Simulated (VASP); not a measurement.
# TiSe (Pm-3m) in VASP: single point with PBE

Aim: the single point of TiSe with PBE.

All numbers are computed with VASP 6.6.1; they aren't measurements. Logs are shortened: lines on timing, memory, paths and dates and some standing lists are left out, and cuts for length are marked.

## (1) The cell of the first run

Symmetry: Pm-3m, No. 221, cubic system. The conventional cell has a = 3.204 Å, b = 3.204 Å, c = 3.204 Å, α = 90.00°, β = 90.00°, γ = 90.00°. Within 3.7 Å of Ti (site symmetry m-3m) lie 8 Se at 2.77 Å and 6 Ti at 3.20 Å. Within 3.7 Å of Se (site symmetry m-3m) lie 8 Ti at 2.77 Å and 6 Se at 3.20 Å.

## (2) Single point, PBE

Input file POSCAR:

```
TiSe
1.0
    3.2035938166      0.0000000000      0.0000000000
    0.0000000000      3.2035938166      0.0000000000
    0.0000000000      0.0000000000      3.2035938166
Ti Se
1 1
Direct
    0.0000000000      0.0000000000      0.0000000000
    0.5000000000      0.5000000000      0.5000000000
```

Input file INCAR.step1:

```
SYSTEM = TiSe
PREC     = Accurate       ! precision mode
ENCUT    = 520            ! plane-wave cutoff, eV
EDIFF    = 1E-6           ! SCF threshold, eV
ISMEAR   = 0              ! smearing method
SIGMA    = 0.1            ! smearing width, eV
LREAL    = .FALSE.        ! projectors in reciprocal space
LASPH    = .TRUE.         ! aspherical terms in the spheres
NELM     = 80             ! most SCF steps
ALGO     = Normal         ! electronic algorithm
ISIF     = 2              ! what is computed and relaxed
LWAVE    = .FALSE.        ! write WAVECAR
LCHARG   = .TRUE.         ! write CHGCAR
LMAXMIX  = 4              ! l up to which the mixer works
GGA      = PE             ! functional
NBANDS   = 16             ! bands
```

Input file KPOINTS.step1:

```
Automatic mesh
0
G
  18 18 18
  0 0 0
```

Input file INCAR.step2:

```
SYSTEM = TiSe
PREC     = Accurate       ! precision mode
ENCUT    = 520            ! plane-wave cutoff, eV
EDIFF    = 1E-6           ! SCF threshold, eV
ISMEAR   = -5             ! smearing method
SIGMA    = 0.1            ! smearing width, eV
LREAL    = .FALSE.        ! projectors in reciprocal space
LASPH    = .TRUE.         ! aspherical terms in the spheres
NELM     = 80             ! most SCF steps
ALGO     = Normal         ! electronic algorithm
ISIF     = 2              ! what is computed and relaxed
LWAVE    = .FALSE.        ! write WAVECAR
LCHARG   = .FALSE.        ! write CHGCAR
LMAXMIX  = 4              ! l up to which the mixer works
GGA      = PE             ! functional
LORBIT   = 11             ! projections on sites
NBANDS   = 16             ! bands
NEDOS    = 2001           ! points of the DOS
ICHARG   = 11             ! starting density
```

Input file KPOINTS.step2:

```
Automatic mesh
0
G
  27 27 27
  0 0 0
```

Potentials or basis: VASP PAW PBE potentials, release 64 (Ti_sv, Se).

Command:

```sh
> cat potpaw_PBE.64/Ti_sv/POTCAR potpaw_PBE.64/Se/POTCAR > POTCAR
> cp INCAR.step1 INCAR
> cp KPOINTS.step1 KPOINTS
> mpirun -np 1 vasp_std > vasp.out
> cp INCAR.step2 INCAR
> cp KPOINTS.step2 KPOINTS
> mpirun -np 1 vasp_std > vasp.out
```

OUTCAR:

```text
SYSTEM = TiSe
   PREC = Accurate
   ENCUT = 520
   EDIFF = 1E-6
   ISMEAR = -5
   LREAL = .FALSE.
   LASPH = .TRUE.
   NELM = 80
   ISIF = 2
   GGA = PE
   LORBIT = 11
   ICHARG = 11

 ion  position               nearest neighbor table
   1  0.000  0.000  0.000-   2 2.77   2 2.77   2 2.77   2 2.77   2 2.77   2 2.77   2 2.77   2 2.77

   2  0.500  0.500  0.500-   1 2.77   1 2.77   1 2.77   1 2.77   1 2.77   1 2.77   1 2.77   1 2.77

  LATTYP: Found a simple cubic cell.
 ALAT       =     3.2035938166

  Lattice vectors:

 A1 = (   3.2035938166,   0.0000000000,   0.0000000000)
 A2 = (   0.0000000000,   3.2035938166,   0.0000000000)
 A3 = (   0.0000000000,   0.0000000000,   3.2035938166)

Analysis of symmetry for initial positions (statically):
=====================================================================
 Subroutine PRICEL returns:
 Original cell was already a primitive cell.

 Routine SETGRP: Setting up the symmetry group for a
 simple cubic supercell.

 Subroutine GETGRP returns: Found 48 space group operations
 (whereof 48 operations were pure point group operations)
 out of a pool of 48 trial point group operations.

The static configuration has the point symmetry O_h .

Analysis of symmetry for dynamics (positions and initial velocities):
=====================================================================
 Subroutine PRICEL returns:
 Original cell was already a primitive cell.

 Routine SETGRP: Setting up the symmetry group for a
 simple cubic supercell.

 Subroutine GETGRP returns: Found 48 space group operations
 (whereof 48 operations were pure point group operations)
 out of a pool of 48 trial point group operations.

The dynamic configuration has the point symmetry O_h .

 Subroutine INISYM returns: Found 48 space group operations
 (whereof 48 operations are pure point group operations),
 and found     1 'primitive' translations

----------------------------------------------------------------------------------------

                                     Primitive cell

  volume of cell :      32.8785

  direct lattice vectors                    reciprocal lattice vectors
     3.203593817  0.000000000  0.000000000     0.312149435  0.000000000  0.000000000
     0.000000000  3.203593817  0.000000000     0.000000000  0.312149435  0.000000000
     0.000000000  0.000000000  3.203593817     0.000000000  0.000000000  0.312149435

  length of vectors
     3.203593817  3.203593817  3.203593817     0.312149435  0.312149435  0.312149435

  position of ions in fractional coordinates (direct lattice)
     0.000000000  0.000000000  0.000000000
     0.500000000  0.500000000  0.500000000

  ion indices of the primitive-cell ions
   primitive index   ion index
                 1           1
                 2           2

----------------------------------------------------------------------------------------

 KPOINTS: Automatic mesh

Automatic generation of k-mesh.
 Grid dimensions read from file:
 generate k-points for:   27   27   27

 Generating k-lattice:

  Cartesian coordinates                     Fractional coordinates (reciprocal lattice)
     0.011561090  0.000000000  0.000000000     0.037037037  0.000000000  0.000000000
     0.000000000  0.011561090  0.000000000     0.000000000  0.037037037  0.000000000
     0.000000000  0.000000000  0.011561090     0.000000000  0.000000000  0.037037037

  Length of vectors
     0.011561090  0.011561090  0.011561090

  Shift w.r.t. Gamma in fractional coordinates (k-lattice)
     0.000000000  0.000000000  0.000000000

 TETIRR: Found   9803 inequivalent tetrahedra from   118098

 Subroutine IBZKPT returns following result:
 ===========================================

 Found    560 irreducible k-points:

 Following reciprocal coordinates:
            Coordinates               Weight
  0.000000  0.000000  0.000000      1.000000
  0.037037  0.000000  0.000000      6.000000
  0.074074  0.000000  0.000000      6.000000
  0.111111  0.000000  0.000000      6.000000
  0.148148  0.000000  0.000000      6.000000
  0.185185  0.000000  0.000000      6.000000
[... 16 lines left out ...]
  0.333333  0.037037  0.000000     24.000000
  0.370370  0.037037  0.000000     24.000000
 [... further k-points ...]
   k-points           NKPTS =    560   k-points in BZ     NKDIM =    560   number of bands    NBANDS=     16
   number of dos      NEDOS =   2001   number of ions     NIONS =      2
   total plane-waves  NPLWV =  13824
   dimension x,y,z NGX =    24 NGY =   24 NGZ =   24
   dimension x,y,z NGXF=    48 NGYF=   48 NGZF=   48
   ions per type =               1   1
   NGX,Y,Z   is equivalent  to a cutoff of  12.45, 12.45, 12.45 a.u.
   NGXF,Y,Z  is equivalent  to a cutoff of  24.91, 24.91, 24.91 a.u.
 SYSTEM =  TiSe
   PREC   = accura    normal or accurate (medium, high low for compatibility)
   ISTART =      0    job   : 0-new  1-cont  2-samecut
   ICHARG =     11    charge: 1-file 2-atom 10-const
   ISPIN  =      1    spin polarized calculation?
   LNONCOLLINEAR =      F non collinear calculations
   LSORBIT =      F    spin-orbit coupling
   LASPH  =      T    aspherical Exc in radial PAW
   ENCUT  =  520.0 eV  38.22 Ry    6.18 a.u.   5.96  5.96  5.96*2*pi/ulx,y,z
   NELM   =     80;   NELMIN=  2; NELMDL=  0     # of ELM steps
   EDIFF  = 0.1E-05   stopping-criterion for ELM
   LREAL  =      F    real-space projection
   EDIFFG = 0.1E-04   stopping-criterion for IOM
   NSW    =      0    number of steps for IOM
   IBRION =     -1    ionic relax: 0-MD 1-quasi-New 2-CG
   NFREE  =      0    steps in history (QN), initial steepest desc. (CG)
   ISIF   =      2    stress and relaxation
   ISYM   =      2    0-nonsym 1-usesym 2-fastsym
   POTIM  = 0.5000    time-step for ionic-motion
   TEBEG  =    0.0;   TEEND  =   0.0 temperature during run
   PSTRESS=    0.0 pullay stress
   NELECT =      18.0000    total number of electrons
   NUPDOWN=      -1.0000    fix difference up-down
   EMIN   =  10.00;   EMAX   =-10.00  energy-range for DOS
   EFERMI =   0.00;   METHOD = LEGACY
   ISMEAR =    -5;   SIGMA  =   0.10  broadening in eV -4-tet -1-fermi 0-gaus
   EFERMI_NEDOS =   21; number of points for ismear=-14 and -15
   IALGO  =     38    algorithm
   IMIX   =      4    mixing-type and parameters
     AMIX     =   0.40;   BMIX     =  1.00
     AMIX_MAG =   1.60;   BMIX_MAG =  1.00
  volume/ion in A,a.u.               =      16.44       110.94
  Fermi-wavevector in a.u.,A,eV,Ry     =   1.339250  2.530815 24.403270  1.793590
  Thomas-Fermi vector in A             =   2.467656
   LORBIT       =     11    0 simple, 1 ext, 2 COOP (PROOUT), +10 PAW based schemes
   GGA     = PE    functional components
   LHFCALC =     F    Hartree Fock is set to
   AEXX    =    0.0000 exact exchange contribution
   IVDW    =     0    specifies the selected vdW correction
   LEPSILON=     F    determine dielectric tensor
   LRPA    =     F    only Hartree local field effects (RPA)
 non-spin polarized calculation
 Fermi weights with tetrahedron method with Bloechl corrections
  energy-cutoff  :      520.00
  volume of cell :       32.88
 maximum number of plane-waves:       912
 NGX is ok and might be reduce to    24

 number of electron      17.9999992 magnetization

 Free energy of the ion-electron system (eV)
  ---------------------------------------------------
  ext. energy  EPLUGINS =         0.00000000
  ---------------------------------------------------
  free energy    TOTEN  =       -13.02889696 eV

  energy without entropy =      -13.02889696  energy(sigma->0) =      -13.02889696

 E-fermi :   9.2940     XC(G=0): -11.6288

 val. band max:        9.3187191811   @ k =   0.3704   0.2963   0.2963
 cond. band min:       9.2608320632   @ k =   0.4444   0.2593   0.2593
 fundamental gap:     -0.0578871179
 Fermi energy:         9.2940044567

 k-point     1 :       0.0000    0.0000    0.0000
  band No.  band energies     occupation
      1     -48.1969      2.00000
      2     -24.4051      2.00000
      3     -24.4051      2.00000
      4     -24.4051      2.00000
      5      -6.7054      2.00000
      6       7.3847      2.00000
[... 8 lines left out ...]
     15      17.3341      0.00000
     16      17.3341      0.00000

 k-point     2 :       0.0370    0.0000    0.0000
  band No.  band energies     occupation
      1     -48.1968      2.00000
      2     -24.4073      2.00000
      3     -24.4048      2.00000
      4     -24.4048      2.00000
      5      -6.6905      2.00000
      6       6.9847      2.00000
[... 8 lines left out ...]
     15      17.3065      0.00000
     16      17.3853      0.00000

 k-point     3 :       0.0741    0.0000    0.0000
  band No.  band energies     occupation
      1     -48.1962      2.00000
      2     -24.4139      2.00000
      3     -24.4042      2.00000
      4     -24.4042      2.00000
      5      -6.6461      2.00000
      6       6.4461      2.00000
[... 8 lines left out ...]
     15      17.2246      0.00000
     16      17.5419      0.00000

 k-point     4 :       0.1111    0.0000    0.0000
  band No.  band energies     occupation
      1     -48.1954      2.00000
      2     -24.4245      2.00000
      3     -24.4032      2.00000
      4     -24.4032      2.00000
      5      -6.5733      2.00000
      6       5.8502      2.00000
[... 8 lines left out ...]
     15      17.0925      0.00000
     16      17.8111      0.00000
[... 324 lines left out ...]
 k-point    22 :       0.2963    0.0370    0.0000
  band No.  band energies     occupation
      1     -48.1881      2.00000
      2     -24.5107      2.00000
      3     -24.3970      2.00000
      4     -24.3947      2.00000
      5      -5.8676      2.00000
      6       2.8653      2.00000
[... 8 lines left out ...]
     15      16.0353      0.00000
     16      19.2661      0.00000

 k-point    23 :       0.3333    0.0370    0.0000
  band No.  band energies     occupation
      1     -48.1866      2.00000
      2     -24.5280      2.00000
      3     -24.3953      2.00000
      4     -24.3930      2.00000
      5      -5.6999      2.00000
      6       2.3804      2.00000
[... 8 lines left out ...]
     15      15.8088      0.00000
     16      18.7519      0.00000

 k-point    24 :       0.3704    0.0370    0.0000
  band No.  band energies     occupation
      1     -48.1854      2.00000
      2     -24.5431      2.00000
      3     -24.3938      2.00000
      4     -24.3916      2.00000
      5      -5.5421      2.00000
      6       1.9657      2.00000
[... 8 lines left out ...]
     15      15.6105      0.00000
     16      18.2673      0.00000

 [... further k-points ...]
[... 5 lines left out ...]
  --------------------------------------------------------------------------------------
  -------------------------------------------------------------------------------------
  Total       -0.0273847     -0.0273847     -0.0273847      0.0000000      0.0000000     -0.0000000
  in kB       -1.3344614     -1.3344614     -1.3344614      0.0000000      0.0000000     -0.0000000
  external PRESSURE =      -1.3344614 kB  Pullay stress =       0.0000000 kB

 VOLUME and BASIS-vectors are now :
 -----------------------------------------------------------------------------
  energy-cutoff  :      520.00
  volume of cell :       32.88
      direct lattice vectors                 reciprocal lattice vectors
     3.203593817  0.000000000  0.000000000     0.312149435  0.000000000  0.000000000
     0.000000000  3.203593817  0.000000000     0.000000000  0.312149435  0.000000000
     0.000000000  0.000000000  3.203593817     0.000000000  0.000000000  0.312149435

 POSITION                                       TOTAL-FORCE (eV/Angst)
 -----------------------------------------------------------------------------------
      0.00000      0.00000      0.00000         0.000000      0.000000      0.000000
      1.60180      1.60180      1.60180         0.000000      0.000000      0.000000
 -----------------------------------------------------------------------------------
    total drift:                                0.000000      0.000000      0.000000

  FREE ENERGIE OF THE ION-ELECTRON SYSTEM (eV)
  ---------------------------------------------------
  free  energy   TOTEN  =       -13.0288969571 eV

  energy  without entropy=      -13.0288969571  energy(sigma->0) =      -13.02889696

 total charge

# of ion       s       p       d       tot
------------------------------------------
    1        2.146   6.080   1.968  10.193
    2        1.452   2.395   0.070   3.916
--------------------------------------------------
tot          3.597   8.474   2.037  14.109
```

It took 3.7 min on 1 thread of Intel Xeon 8259CL, shared host; peak memory 0.41 GiB.

Results:

```
Valence electrons inside the program's atomic spheres : Ti 10.19; Se 3.92
```
